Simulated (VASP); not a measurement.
# ScCu (P4/mmm) in VASP: a series of runs, part 3 of 3

VASP 6.6.1. The steps go on from the part before.

### 5 Electric field gradients, LDA (zz strain of +2 %)

File INCAR:

```
SYSTEM = ScCu
  ALGO = Normal
  EDIFF = 1E-8
  ENCUT = 520
  GGA = CA
  GGA_COMPAT = .FALSE.
  ISIF = 2
  ISMEAR = -1
  LASPH = .TRUE.
  LCHARG = .FALSE.
  LEFG = .TRUE.
  LREAL = .FALSE.
  LWAVE = .FALSE.
  NBANDS = 18
  NELM = 120
  PREC = Accurate
  SIGMA = 0.05
```

File KPOINTS:

```
k-points
0
G
  11 11 11
  0 0 0
```

File POSCAR:

```
ScCu
1.0
    3.2560000000      0.0000000000      0.0000000000
    0.0000000000      3.2560000000      0.0000000000
    0.0000000000      0.0000000000      3.3211200000
Sc Cu
1 1
Direct
    0.5000000000      0.5000000000      0.5000000000
    0.0000000000      0.0000000000      0.0000000000
```

Potentials or basis: VASP PAW LDA potentials, release 64 (Sc_sv, Cu).

Launch:

```
> cat potpaw_LDA.64/Sc_sv/POTCAR potpaw_LDA.64/Cu/POTCAR > POTCAR
> mpirun -np 1 vasp_std > vasp.out
```

OUTCAR:

```text
SYSTEM = ScCu
   EDIFF = 1E-8
   ENCUT = 520
   GGA = CA
   ISIF = 2
   ISMEAR = -1
   LASPH = .TRUE.
   LREAL = .FALSE.
   NELM = 120
   PREC = Accurate

 ion  position               nearest neighbor table
   1  0.500  0.500  0.500-   2 2.84   2 2.84   2 2.84   2 2.84   2 2.84   2 2.84   2 2.84   2 2.84

   2  0.000  0.000  0.000-   1 2.84   1 2.84   1 2.84   1 2.84   1 2.84   1 2.84   1 2.84   1 2.84

  LATTYP: Found a simple tetragonal cell.
 ALAT       =     3.2560000000
 C/A-ratio  =     1.0200000000

  Lattice vectors:

 A1 = (   3.2560000000,   0.0000000000,   0.0000000000)
 A2 = (   0.0000000000,   3.2560000000,   0.0000000000)
 A3 = (   0.0000000000,   0.0000000000,   3.3211200000)

Analysis of symmetry for initial positions (statically):
=====================================================================
 Subroutine PRICEL returns:
 Original cell was already a primitive cell.

 Routine SETGRP: Setting up the symmetry group for a
 simple tetragonal supercell.

 Subroutine GETGRP returns: Found 16 space group operations
 (whereof 16 operations were pure point group operations)
 out of a pool of 16 trial point group operations.

The static configuration has the point symmetry D_4h.

Analysis of symmetry for dynamics (positions and initial velocities):
=====================================================================
 Subroutine PRICEL returns:
 Original cell was already a primitive cell.

 Routine SETGRP: Setting up the symmetry group for a
 simple tetragonal supercell.

 Subroutine GETGRP returns: Found 16 space group operations
 (whereof 16 operations were pure point group operations)
[... 159 lines left out ...]
      2     -22.9115      2.00000
      3     -22.9000      2.00000
      4     -22.9000      2.00000
      5      -1.8553      2.00000
      6       1.3149      2.00000
[... 481 lines left out ...]
      5      -1.2061      2.00000
      6       1.4500      2.00000
[... 10 lines left out ...]
     17      12.0313      0.00000
     18      13.3605      0.00000

 [... further k-points ...]

------------------------ aborting loop because EDIFF is reached ----------------------------------------

  FORCE on cell =-STRESS in cart. coord.  units (eV):
  Direction    XX          YY          ZZ          XY          YZ          ZX
  --------------------------------------------------------------------------------------
  -------------------------------------------------------------------------------------
  Total       -1.8264184     -1.8264184     -1.9921496      0.0000000      0.0000000      0.0000000
  in kB      -83.1108050    -83.1108050    -90.6523701      0.0000000      0.0000000      0.0000000
  external PRESSURE =     -85.6246601 kB  Pullay stress =       0.0000000 kB

 VOLUME and BASIS-vectors are now :
 -----------------------------------------------------------------------------
  energy-cutoff  :      520.00
  volume of cell :       35.21
      direct lattice vectors                 reciprocal lattice vectors
     3.256000000  0.000000000  0.000000000     0.307125307  0.000000000  0.000000000
     0.000000000  3.256000000  0.000000000     0.000000000  0.307125307  0.000000000
     0.000000000  0.000000000  3.321120000     0.000000000  0.000000000  0.301103242

 POSITION                                       TOTAL-FORCE (eV/Angst)
 -----------------------------------------------------------------------------------
      1.62800      1.62800      1.66056         0.000000      0.000000      0.000000
      0.00000      0.00000      0.00000         0.000000      0.000000      0.000000
 -----------------------------------------------------------------------------------
    total drift:                                0.000000      0.000000     -0.000000

  FREE ENERGIE OF THE ION-ELECTRON SYSTEM (eV)
  ---------------------------------------------------
  free  energy   TOTEN  =       -11.8712205855 eV

  energy  without entropy=      -11.8568232875  energy(sigma->0) =      -11.86402194

 Electric field gradients (V/A^2)
---------------------------------------------------------------------
 ion       V_xx      V_yy      V_zz      V_xy      V_xz      V_yz
---------------------------------------------------------------------
   1       1.232     1.232    -2.464    -0.000     0.000     0.000
   2       0.563     0.563    -1.127    -0.000     0.000     0.000
---------------------------------------------------------------------

 Electric field gradients after diagonalization (V/A^2)
 (convention: |V_zz| > |V_xx| > |V_yy|)
----------------------------------------------------------------------
 ion       V_xx      V_yy      V_zz     asymmetry (V_yy - V_xx)/ V_zz
----------------------------------------------------------------------
   1       1.232     1.232    -2.464       0.000
   2       0.563     0.563    -1.127       0.000
----------------------------------------------------------------------

           NMR quadrupolar parameters

 Cq : quadrupolar parameter    Cq=e*Q*V_zz/h
 eta: asymmetry parameters     (V_yy - V_xx)/ V_zz
 Q  : nuclear electric quadrupole moment in mb (millibarn)
----------------------------------------------------------------------
 ion       Cq(MHz)       eta       Q (mb)
----------------------------------------------------------------------
   1      -0.006       0.000       1.000
   2      -0.003       0.000       1.000
----------------------------------------------------------------------
```

stdout:

```text
POSCAR found type information on POSCAR ScCu
 POSCAR found :  2 types and       2 ions
 scaLAPACK will be used
 LDA part: xc-table for (Slater(with rela. corr.)+CA(PZ))
 , standard interpolation
 POSCAR, INCAR and KPOINTS ok, starting setup
 FFT: planning ... GRIDC
 FFT: planning ... GRID_SOFT
 FFT: planning ... GRID
 WAVECAR not read
 entering main loop
ion   1

ion   2
```

Wall time 52 s (1 thread of Intel Xeon 8481C, shared host); peak memory 0.2 GiB.

Results:

| Property | Result |
| --- | --- |
| Free energy | -11.8712 eV |
| Pressure | -8.6 GPa |
| Band gap on the k mesh | zero (bands 11 and 12 overlap by 1.73 eV) |
| Largest electric field gradient by atom | Sc -2.5; Cu -1.1 V/Å² |

Levels at points of the mesh, in eV from the Fermi level:
| k point | band 8 | band 9 | band 10 | band 11 | band 12 | band 13 | band 14 | band 15 |
| --- | --- | --- | --- | --- | --- | --- | --- | --- |
| (0.00, 0.00, 0.00) | -3.00 | -3.00 | -2.96 | 0.44 | 0.50 | 3.04 | 3.04 | 3.09 |

Electric field gradients, principal values (V/Å²):
| atom | least | middle | greatest (by size) |
| --- | --- | --- | --- |
| 1 Sc | 1.232 | 1.232 | -2.464 |
| 2 Cu | 0.563 | 0.563 | -1.127 |

Caveat: the cell differs from its parent crystal (zz strain of +2 %); the cell stands under tension; without QUAD_EFG the Cq values of the log hold for a quadrupole moment of 1 mb, not for the nuclei.

### 6 Electric field gradients, LDA (equal xx and yy strain of -2 %)

File INCAR:

```
  ALGO = Normal
  EDIFF = 1E-8
  ENCUT = 520
  GGA = CA
  ISIF = 2
  ISMEAR = -1
  LASPH = T
  LCHARG = F
  LEFG = T
  LREAL = F
  LWAVE = F
  NBANDS = 18
  NELM = 60
  PREC = Accurate
  SIGMA = 0.05
```

File KPOINTS:

```
k-points
0
Gamma
  11 11 11
```

File POSCAR:

```
ScCu
1.0
    3.1908800000      0.0000000000      0.0000000000
    0.0000000000      3.1908800000      0.0000000000
    0.0000000000      0.0000000000      3.2560000000
Sc Cu
1 1
Direct
    0.5000000000      0.5000000000      0.5000000000
    0.0000000000      0.0000000000      0.0000000000
```

Potentials or basis: VASP PAW LDA potentials, release 64 (Sc_sv, Cu).

Launch:

```
> cat potpaw_LDA.64/Sc_sv/POTCAR potpaw_LDA.64/Cu/POTCAR > POTCAR
> mpirun -np 1 vasp_std > vasp.out
```

OUTCAR:

```text
EDIFF = 1E-8
   ENCUT = 520
   GGA = CA
   ISIF = 2
   ISMEAR = -1
   LASPH = T
   LREAL = F
   NELM = 60
   PREC = Accurate

 ion  position               nearest neighbor table
   1  0.500  0.500  0.500-   2 2.78   2 2.78   2 2.78   2 2.78   2 2.78   2 2.78   2 2.78   2 2.78

   2  0.000  0.000  0.000-   1 2.78   1 2.78   1 2.78   1 2.78   1 2.78   1 2.78   1 2.78   1 2.78

  LATTYP: Found a simple tetragonal cell.
 ALAT       =     3.1908800000
 C/A-ratio  =     1.0204081633

  Lattice vectors:

 A1 = (   3.1908800000,   0.0000000000,   0.0000000000)
 A2 = (   0.0000000000,   3.1908800000,   0.0000000000)
 A3 = (   0.0000000000,   0.0000000000,   3.2560000000)

Analysis of symmetry for initial positions (statically):
=====================================================================
 Subroutine PRICEL returns:
 Original cell was already a primitive cell.

 Routine SETGRP: Setting up the symmetry group for a
 simple tetragonal supercell.
[... 694 lines left out ...]
      direct lattice vectors                 reciprocal lattice vectors
     3.190880000  0.000000000  0.000000000     0.313393171  0.000000000  0.000000000
     0.000000000  3.190880000  0.000000000     0.000000000  0.313393171  0.000000000
     0.000000000  0.000000000  3.256000000     0.000000000  0.000000000  0.307125307

 POSITION                                       TOTAL-FORCE (eV/Angst)
 -----------------------------------------------------------------------------------
      1.59544      1.59544      1.62800         0.000000      0.000000      0.000000
      0.00000      0.00000      0.00000         0.000000      0.000000      0.000000
 -----------------------------------------------------------------------------------
    total drift:                                0.000000      0.000000     -0.000000

  FREE ENERGIE OF THE ION-ELECTRON SYSTEM (eV)
  ---------------------------------------------------
  free  energy   TOTEN  =       -11.9512414135 eV

  energy  without entropy=      -11.9377212648  energy(sigma->0) =      -11.94448134

 Electric field gradients (V/A^2)
---------------------------------------------------------------------
 ion       V_xx      V_yy      V_zz      V_xy      V_xz      V_yz
---------------------------------------------------------------------
   1       1.641     1.641    -3.282     0.000     0.000     0.000
   2       0.542     0.542    -1.084    -0.000    -0.000    -0.000
---------------------------------------------------------------------

 Electric field gradients after diagonalization (V/A^2)
 (convention: |V_zz| > |V_xx| > |V_yy|)
----------------------------------------------------------------------
 ion       V_xx      V_yy      V_zz     asymmetry (V_yy - V_xx)/ V_zz
----------------------------------------------------------------------
   1       1.641     1.641    -3.282       0.000
   2       0.542     0.542    -1.084       0.000
----------------------------------------------------------------------

           NMR quadrupolar parameters

 Cq : quadrupolar parameter    Cq=e*Q*V_zz/h
 eta: asymmetry parameters     (V_yy - V_xx)/ V_zz
 Q  : nuclear electric quadrupole moment in mb (millibarn)
----------------------------------------------------------------------
 ion       Cq(MHz)       eta       Q (mb)
----------------------------------------------------------------------
   1      -0.008       0.000       1.000
   2      -0.003       0.000       1.000
----------------------------------------------------------------------
```

OSZICAR:

```text
N       E                     dE             d eps       ncg     rms          rms(c)
DAV:   1     0.207037935937E+03    0.20704E+03   -0.11106E+04  4696   0.170E+03
DAV:   2    -0.509903778314E+01   -0.21214E+03   -0.20694E+03  4616   0.409E+02
DAV:   3    -0.139134399467E+02   -0.88144E+01   -0.86296E+01  6234   0.116E+02
DAV:   4    -0.140390165924E+02   -0.12558E+00   -0.12531E+00  6454   0.130E+01
DAV:   5    -0.140408879356E+02   -0.18713E-02   -0.18712E-02  6216   0.139E+00    0.123E+01
DAV:   6    -0.135713075546E+02    0.46958E+00   -0.21599E+01  4612   0.103E+02    0.749E+00
DAV:   7    -0.120068043859E+02    0.15645E+01   -0.59522E+00  5998   0.484E+01    0.148E+00
DAV:   8    -0.119682468628E+02    0.38558E-01   -0.20637E-01  6998   0.428E+00    0.100E+00
DAV:   9    -0.119581679400E+02    0.10079E-01   -0.10796E-01  6592   0.736E+00    0.561E-01
DAV:  10    -0.119513071718E+02    0.68608E-02   -0.29920E-02  6446   0.367E+00    0.833E-02
DAV:  11    -0.119512378905E+02    0.69281E-04   -0.66782E-04  7582   0.466E-01    0.191E-02
DAV:  12    -0.119512414815E+02   -0.35910E-05   -0.25059E-05  7420   0.548E-02    0.427E-03
DAV:  13    -0.119512415831E+02   -0.10166E-06   -0.17513E-06  7420   0.221E-02    0.317E-03
DAV:  14    -0.119512414255E+02    0.15762E-06   -0.30921E-07  7564   0.115E-02    0.961E-04
DAV:  15    -0.119512414150E+02    0.10530E-07   -0.78561E-08  7032   0.537E-03    0.268E-04
DAV:  16    -0.119512414135E+02    0.15129E-08   -0.33586E-09  2564   0.104E-03
   1 F= -.11951241E+02 E0= -.11944481E+02  d E =-.135201E-01
```

Wall time 96 s (1 thread of Oxide Virtual Turin-like, shared host); peak memory 0.16 GiB.

Results:

```
Free energy                             : -11.9512 eV
Pressure                                : -3.8 GPa
Band gap on the k mesh                  : zero (bands 11 and 12 overlap by 1.90 eV)
Largest electric field gradient by atom : Sc -3.3; Cu -1.1 V/Å²
```

Stress tensor (GPa, compression positive):
```
-3.54  0.00  0.00
 0.00 -3.54  0.00
 0.00  0.00 -4.35
```

Electric field gradients, principal values (V/Å²):
| atom | least | middle | greatest (by size) |
| --- | --- | --- | --- |
| 1 Sc | 1.641 | 1.641 | -3.282 |
| 2 Cu | 0.542 | 0.542 | -1.084 |

Caveat: the cell differs from its parent crystal (equal xx and yy strain of -2 %); the cell stands under tension; without QUAD_EFG the Cq values of the log hold for a quadrupole moment of 1 mb, not for the nuclei.

### 7 Summary

```csv
cell,gap on the mesh (eV),pressure (GPa)
"a = 3.256, b = 3.256, c = 3.223 Å, 2 atoms",none,-6.4
"a = 3.256, b = 3.256, c = 3.321 Å, 2 atoms",none,-8.6
"a = 3.191, b = 3.191, c = 3.256 Å, 2 atoms",none,-3.8
```

Alike in all rows: task electric field gradients; level LDA; potentials or basis VASP PAW LDA potentials, release 64 (Sc_sv, Cu); no spin polarisation; k mesh 11 × 11 × 11; cutoff (eV) 520; smearing fermi-dirac 0.05 eV.

Caveats: the cell stands under tension.

Total energies depend on the potentials used, so only differences within one code and one set of settings carry meaning.
